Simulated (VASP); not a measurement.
# MoS2 in VASP: single point with PBEsol+D4

Aim: the single point of MoS2 with PBEsol+D4.

Program: VASP 6.6.1. These are calculated values, not measurements. Logs are shortened: lines on timing, memory, paths and dates and some standing lists are left out, and cuts for length are marked.

## 1. The cell of the first run

The cell holds a sheet with vacuum, 3 atoms: a = 3.125 Å, b = 3.125 Å, c = 30.040 Å, α = 90.00°, β = 90.00°, γ = 120.00°.

## 2. Single point, PBEsol+D4

INCAR

```
PREC = Accurate ; ENCUT = 400
EDIFF = 1E-6 ; ISMEAR = 0
SIGMA = 0.03 ; LREAL = F
LASPH = T ; NELM = 120
ALGO = Normal ; ISIF = 2
LWAVE = F ; LCHARG = F
LDIPOL = T ; IDIPOL = 3
DIPOL = 0.5 0.5 0.285 ; GGA = PS
IVDW = 13 ; NBANDS = 20
GGA_COMPAT = F ; NELMDL = -8
```

KPOINTS

```
Automatic mesh
0
Gamma
  12 12 1
```

POSCAR

```
MoS2
1.0
    3.1251704768      0.0000000000      0.0000000000
   -1.5625852384      2.7064770241      0.0000000000
    0.0000000000      0.0000000000     30.0399999981
S Mo
2 1
Direct
    0.6666666667      0.3333333333      0.2329752626
    0.6666666667      0.3333333333      0.3369315284
    0.3333333333      0.6666666667      0.2849533955
```

Potentials or basis: VASP PAW PBE potentials, release 64 (S, Mo_sv).

On the command line:

```
$ cat potpaw_PBE.64/S/POTCAR potpaw_PBE.64/Mo_sv/POTCAR > POTCAR
$ mpirun -np 1 vasp_std > vasp.out
```

OUTCAR:

```text
PREC = Accurate
   ENCUT = 400
   EDIFF = 1E-6
   ISMEAR = 0
   LREAL = F
   LASPH = T
   NELM = 120
   ISIF = 2
   GGA = PS
   IVDW = 13
   NELMDL = -8

 ion  position               nearest neighbor table
   1  0.667  0.333  0.233-   3 2.39   3 2.39   3 2.39
   2  0.667  0.333  0.337-   3 2.39   3 2.39   3 2.39
   3  0.333  0.667  0.285-   1 2.39   2 2.39   1 2.39   2 2.39   1 2.39   2 2.39

  LATTYP: Found a hexagonal cell.
 ALAT       =     3.1251704768
 C/A-ratio  =     9.6122756250

  Lattice vectors:

 A1 = (   3.1251704768,   0.0000000000,   0.0000000000)
 A2 = (  -1.5625852384,   2.7064770241,   0.0000000000)
 A3 = (   0.0000000000,   0.0000000000,  30.0399999981)

Analysis of symmetry for initial positions (statically):
=====================================================================
 Subroutine PRICEL returns:
 Original cell was already a primitive cell.

 Routine SETGRP: Setting up the symmetry group for a
 hexagonal supercell.

 Subroutine GETGRP returns: Found 12 space group operations
 (whereof  6 operations were pure point group operations)
 out of a pool of 24 trial point group operations.

The static configuration has the point symmetry C_3v.
 The point group associated with its full space group is D_3h.

Analysis of symmetry for dynamics (positions and initial velocities):
=====================================================================
 Subroutine PRICEL returns:
 Original cell was already a primitive cell.

 Routine SETGRP: Setting up the symmetry group for a
 hexagonal supercell.

 Subroutine GETGRP returns: Found 12 space group operations
 (whereof  6 operations were pure point group operations)
 out of a pool of 24 trial point group operations.

The dynamic configuration has the point symmetry C_3v.
 The point group associated with its full space group is D_3h.

 Subroutine INISYM returns: Found 12 space group operations
 (whereof  6 operations are pure point group operations),
 and found     1 'primitive' translations

----------------------------------------------------------------------------------------

                                     Primitive cell

  volume of cell :     254.0844

  direct lattice vectors                    reciprocal lattice vectors
     3.125170477  0.000000000  0.000000000     0.319982544  0.184742008  0.000000000
    -1.562585238  2.706477024  0.000000000     0.000000000  0.369484016  0.000000000
     0.000000000  0.000000000 30.039999998     0.000000000  0.000000000  0.033288948

  length of vectors
     3.125170477  3.125170477 30.039999998     0.369484016  0.369484016  0.033288948

  position of ions in fractional coordinates (direct lattice)
     0.666666667  0.333333333  0.232975263
     0.666666667  0.333333333  0.336931528
     0.333333333  0.666666667  0.284953395

  ion indices of the primitive-cell ions
   primitive index   ion index
                 1           1
                 2           2
                 3           3

----------------------------------------------------------------------------------------

 KPOINTS: Automatic mesh

Automatic generation of k-mesh.
 Grid dimensions read from file:
 generate k-points for:   12   12    1

 Generating k-lattice:

  Cartesian coordinates                     Fractional coordinates (reciprocal lattice)
     0.026665212  0.015395167  0.000000000     0.083333333 -0.000000000  0.000000000
     0.000000000  0.030790335  0.000000000     0.000000000  0.083333333  0.000000000
     0.000000000  0.000000000  0.033288948     0.000000000  0.000000000  1.000000000

  Length of vectors
     0.030790335  0.030790335  0.033288948

  Shift w.r.t. Gamma in fractional coordinates (k-lattice)
     0.000000000  0.000000000  0.000000000

 Subroutine IBZKPT returns following result:
 ===========================================

 Found     19 irreducible k-points:

 Following reciprocal coordinates:
            Coordinates               Weight
  0.000000  0.000000  0.000000      1.000000
  0.083333 -0.000000  0.000000      6.000000
  0.166667 -0.000000  0.000000      6.000000
  0.250000 -0.000000  0.000000      6.000000
  0.333333 -0.000000  0.000000      6.000000
  0.416667 -0.000000  0.000000      6.000000
[... 11 lines left out ...]
  0.333333  0.250000  0.000000     12.000000
  0.333333  0.333333  0.000000      2.000000
   k-points           NKPTS =     19   k-points in BZ     NKDIM =     19   number of bands    NBANDS=     20
   number of dos      NEDOS =    301   number of ions     NIONS =      3
   total plane-waves  NPLWV =  78400
   dimension x,y,z NGX =    20 NGY =   20 NGZ =  196
   dimension x,y,z NGXF=    40 NGYF=   40 NGZF=  392
   ions per type =               2   1
   NGX,Y,Z   is equivalent  to a cutoff of  10.64, 10.64, 10.85 a.u.
   NGXF,Y,Z  is equivalent  to a cutoff of  21.28, 21.28, 21.69 a.u.
 SYSTEM =  unknown system
   PREC   = accura    normal or accurate (medium, high low for compatibility)
   ISTART =      0    job   : 0-new  1-cont  2-samecut
   ICHARG =      2    charge: 1-file 2-atom 10-const
   ISPIN  =      1    spin polarized calculation?
   LNONCOLLINEAR =      F non collinear calculations
   LSORBIT =      F    spin-orbit coupling
   LASPH  =      T    aspherical Exc in radial PAW
   ENCUT  =  400.0 eV  29.40 Ry    5.42 a.u.   5.10  5.10 48.99*2*pi/ulx,y,z
   NELM   =    120;   NELMIN=  2; NELMDL= -8     # of ELM steps
   EDIFF  = 0.1E-05   stopping-criterion for ELM
   LREAL  =      F    real-space projection
   EDIFFG = 0.1E-04   stopping-criterion for IOM
   NSW    =      0    number of steps for IOM
   IBRION =     -1    ionic relax: 0-MD 1-quasi-New 2-CG
   NFREE  =      0    steps in history (QN), initial steepest desc. (CG)
   ISIF   =      2    stress and relaxation
   ISYM   =      2    0-nonsym 1-usesym 2-fastsym
   POTIM  = 0.5000    time-step for ionic-motion
   TEBEG  =    0.0;   TEEND  =   0.0 temperature during run
   PSTRESS=    0.0 pullay stress
   NELECT =      26.0000    total number of electrons
   NUPDOWN=      -1.0000    fix difference up-down
   EMIN   =  10.00;   EMAX   =-10.00  energy-range for DOS
   EFERMI =   0.00;   METHOD = LEGACY
   ISMEAR =     0;   SIGMA  =   0.03  broadening in eV -4-tet -1-fermi 0-gaus
   EFERMI_NEDOS =   21; number of points for ismear=-14 and -15
   IALGO  =     38    algorithm
   IMIX   =      4    mixing-type and parameters
     AMIX     =   0.40;   BMIX     =  1.00
     AMIX_MAG =   1.60;   BMIX_MAG =  1.00
  volume/ion in A,a.u.               =      84.69       571.55
  Fermi-wavevector in a.u.,A,eV,Ry     =   0.765726  1.447012  7.977586  0.586336
  Thomas-Fermi vector in A             =   1.865909
   LORBIT       =      0    0 simple, 1 ext, 2 COOP (PROOUT), +10 PAW based schemes
   GGA     = PS    functional components
   LHFCALC =     F    Hartree Fock is set to
   AEXX    =    0.0000 exact exchange contribution
   IVDW    =    13    specifies the selected vdW correction
   LEPSILON=     F    determine dielectric tensor
   LRPA    =     F    only Hartree local field effects (RPA)
 non-spin polarized calculation
 Gauss-broadening in eV      SIGMA  =   0.03
  energy-cutoff  :      400.00
  volume of cell :      254.08
 maximum number of plane-waves:      4651
   NGX = 11   NGY = 11   NGZ = 97

 dipolmoment           0.000000      0.000000     -0.000006 electrons x Angstroem

 number of electron      26.0000004 magnetization

 dipolmoment           0.000000      0.000000      0.000004 electrons x Angstroem

 Free energy of the ion-electron system (eV)
  ---------------------------------------------------
  ext. energy  EPLUGINS =         0.00000000
  ---------------------------------------------------
  free energy    TOTEN  =       -23.42034830 eV

  energy without entropy =      -23.42034830  energy(sigma->0) =      -23.42034830

 E-fermi :  -2.9198     XC(G=0):  -2.6142

 val. band max:       -3.2513900961   @ k =   0.3333   0.3333   0.0000
 cond. band min:      -1.3835487646   @ k =   0.3333   0.3333   0.0000
 fundamental gap:      1.8678413315
 Fermi energy:        -2.9198067647

 k-point     1 :       0.0000    0.0000    0.0000
  band No.  band energies     occupation
      1     -63.9343      2.00000
      2     -38.1618      2.00000
      3     -37.8768      2.00000
      4     -37.8768      2.00000
      5     -17.5289      2.00000
      6     -16.1675      2.00000
[... 12 lines left out ...]
     19       2.3675      0.00000
     20       2.7301      0.00000

 k-point     2 :       0.0833   -0.0000    0.0000
  band No.  band energies     occupation
      1     -63.9311      2.00000
      2     -38.1555      2.00000
      3     -37.9081      2.00000
      4     -37.8838      2.00000
      5     -17.4167      2.00000
      6     -16.1213      2.00000
[... 12 lines left out ...]
     19       2.5089      0.00000
     20       2.8807      0.00000

 k-point     3 :       0.1667   -0.0000    0.0000
  band No.  band energies     occupation
      1     -63.9222      2.00000
      2     -38.1385      2.00000
      3     -37.9933      2.00000
      4     -37.9031      2.00000
      5     -17.0973      2.00000
      6     -15.9898      2.00000
[... 12 lines left out ...]
     19       2.9227      0.00000
     20       3.3085      0.00000

 k-point     4 :       0.2500   -0.0000    0.0000
  band No.  band energies     occupation
      1     -63.9101      2.00000
      2     -38.1151      2.00000
      3     -38.1081      2.00000
      4     -37.9294      2.00000
      5     -16.6223      2.00000
      6     -15.7957      2.00000
[... 314 lines left out ...]
 k-point    18 :       0.3333    0.2500    0.0000
  band No.  band energies     occupation
      1     -63.8813      2.00000
      2     -38.2536      2.00000
      3     -38.1143      2.00000
      4     -38.0597      2.00000
      5     -15.2291      2.00000
      6     -15.2001      2.00000
[... 12 lines left out ...]
     19       5.0638      0.00000
     20       6.1381      0.00000

 k-point    19 :       0.3333    0.3333    0.0000
  band No.  band energies     occupation
      1     -63.8797      2.00000
      2     -38.2193      2.00000
      3     -38.1677      2.00000
      4     -38.0566      2.00000
      5     -15.1526      2.00000
      6     -15.1391      2.00000
[... 12 lines left out ...]
     19       4.3748      0.00000
     20       6.4298      0.00000

------------------------ aborting loop because EDIFF is reached ----------------------------------------

 vacuum level on the upper side and lower side of the slab       (xc-potential included)        -0.007        -0.008

  DFT-D4 for vdW energy calculation

  Edisp (eV):   -0.51427

  FORCE on cell =-STRESS in cart. coord.  units (eV):
  Direction    XX          YY          ZZ          XY          YZ          ZX
  --------------------------------------------------------------------------------------
  -------------------------------------------------------------------------------------
  Total      -0.09171    -0.09171    -0.11122    -0.00000     0.00000    -0.00000
  in kB      -0.57828    -0.57828    -0.70131    -0.00000     0.00000    -0.00000
  external pressure =       -0.62 kB  Pullay stress =        0.00 kB

 VOLUME and BASIS-vectors are now :
 -----------------------------------------------------------------------------
  energy-cutoff  :      400.00
  volume of cell :      254.08
      direct lattice vectors                 reciprocal lattice vectors
     3.125170477  0.000000000  0.000000000     0.319982544  0.184742008  0.000000000
    -1.562585238  2.706477024  0.000000000     0.000000000  0.369484016  0.000000000
     0.000000000  0.000000000 30.039999998     0.000000000  0.000000000  0.033288948

 POSITION                                       TOTAL-FORCE (eV/Angst)
 -----------------------------------------------------------------------------------
      1.56259      0.90216      6.99858        -0.000000     -0.000000      0.002062
      1.56259      0.90216     10.12142         0.000000     -0.000000     -0.002062
     -0.00000      1.80432      8.56000        -0.000000      0.000000     -0.000000
 -----------------------------------------------------------------------------------
    total drift:                                0.000001     -0.000001      0.000059

  FREE ENERGIE OF THE ION-ELECTRON SYSTEM (eV)
  ---------------------------------------------------
  free  energy   TOTEN  =       -23.9346206249 eV

  energy  without entropy=      -23.9346206249  energy(sigma->0) =      -23.93462062

 vacuum level on the upper side and lower side of the slab         2.661         2.661
```

It took 1.9 min on 1 thread of Intel Xeon 8481C, shared host; peak memory 0.29 GiB.

Results:

* Free energy: -23.9346 eV
* Band gap on the k mesh: 1.87 eV
* Dispersion energy per atom: -0.171 eV

Forces on the atoms (eV/Å):
```
S    0.000  0.000  0.002
S    0.000  0.000 -0.002
Mo   0.000  0.000  0.000
```

Caveat: the PAW data sets were made with another functional, which shifts forces and pressure a little.
